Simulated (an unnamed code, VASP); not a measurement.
Al3Cu in VASP and in the unnamed code

```
Al Cu
1.0
     3.62339    0.00000    0.00000
     0.00000    3.90634    0.00000
     0.00000    0.00000    4.03490
Al Cu
3 1
Direct
  0.00000 0.50000 0.50000
  0.50000 0.00000 0.50000
  0.50000 0.50000 0.00000
  0.00000 0.00000 0.00000
```

Change from the starting cell: strain +e along x and -e along y -0.0367, strain +e along z and -e/2 along x and y +0.0467.

Alike in both runs: task single point; functional LDA; k mesh 10 × 10 × 10; occupations gaussian, width 0.15 eV; no spin polarisation.

```csv
,VASP,unnamed code
version,VASP 6.6.1,unnamed code
potentials or method,"VASP PAW LDA potentials, release 64 (Al, Cu), cutoff 520 eV","scalar-relativistic, plane waves, PAW"
valence electrons in the cell,20,28
```

VASP gave:

- gap on the k mesh at the Fermi level (eV): none
- pressure (GPa): 1.0
- traceless stress, the component that is largest in VASP (GPa): 5.59

Task: Which values does the unnamed code return?

Result: gap on the k mesh at the Fermi level (eV): none; pressure (GPa): 0.7; traceless stress, the component that is largest in VASP (GPa): 5.55.

LDA's correlation is that of Perdew and Zunger in VASP and of Perdew and Wang (1992) in the unnamed code. A gap of «none» marks a metal or a gap that the smearing closes. VASP's potentials hold 20 valence electrons a cell and the unnamed code's 28, so a difference there can come from the potentials and not from the codes.

Run times:

- unnamed code: 25 s of wall time on 2 threads of an Arm Neoverse N1, started by `dft run input.yaml --threads 2 --pin off --max-ram 4096MiB --backend cpu --events-out ev --progress --plain --runs-dir out`.

Each run was timed once on a shared host, so it is rough. A time includes anything else that the run computed. The unnamed code was a development build.
